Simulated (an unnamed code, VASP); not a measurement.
**Two plane-wave programs on Ru8N**

```
Ru N
1.0
     5.39519    0.00000    0.00000
    -2.69759    4.67237    0.00000
     0.00000    0.00000   25.03831
Ru N
16 2
Direct
  0.33333 0.16667 0.15976
  0.33333 0.66667 0.15976
  0.83333 0.16667 0.15976
  0.83333 0.66667 0.15976
  0.16667 0.33333 0.24494
  0.16667 0.83333 0.24494
  0.66667 0.33333 0.24494
  0.66667 0.83333 0.24494
  0.33333 0.16667 0.32997
  0.33333 0.66667 0.32997
  0.83333 0.16667 0.32997
  0.83333 0.66667 0.32997
  0.16667 0.33333 0.41290
  0.16667 0.83333 0.41290
  0.66667 0.33333 0.41290
  0.66667 0.83333 0.41290
  0.41667 0.50000 0.55668
  0.41667 0.50000 0.60061
```

Alike in both runs: task single point; functional PBE; dispersion D3(BJ); k mesh 6 × 6 × 1; occupations gaussian, width 0.1 eV; no spin polarisation.

```csv
,VASP,unnamed code
version,VASP 6.6.1,unnamed code
potentials or method,"VASP PAW PBE potentials, release 64 (Ru_pv, N)","scalar-relativistic, plane waves, PAW"
plane-wave cutoff (eV),520,420
valence electrons in the cell,234,266
```

VASP gave:

* gap on the k mesh at the Fermi level (eV): none
* rms of the force components (eV/Å): 0.457

Problem. Estimate the unnamed code's values.

Solution. gap on the k mesh at the Fermi level (eV): none; rms of the force components (eV/Å): 0.211.

Atom by atom the forces differ by 0.345 eV/Å (rms over components). A gap of «none» marks a metal or a gap that the smearing closes. One of these differences is far larger than is usual between the two programs; its cause wasn't traced. VASP's potentials hold 234 valence electrons a cell and the unnamed code's 266, so a difference there can come from the potentials and not from the codes.

Noted on VASP's run: the standard files for N, O and F lose accuracy on very short bonds.

How long it took:

|  | VASP | unnamed code |
| --- | --- | --- |
| wall time | not given | 68 s |
| run on | 4 cores (one MPI rank each) | 4 threads |
| processor | Intel Xeon Platinum 8488C (Sapphire Rapids) | Arm Neoverse V1 |
| launch command | `mpirun -np 4 vasp_std > vasp.out` | `dft run input.yaml --threads 4 --pin off --max-ram 12288MiB --backend cpu --events-out ev --progress --plain --runs-dir out` |

Each run was timed once on a shared host, so it is rough. A run may also have computed things that aren't shown. The unnamed code was a development build. These times show the scale of the cost.
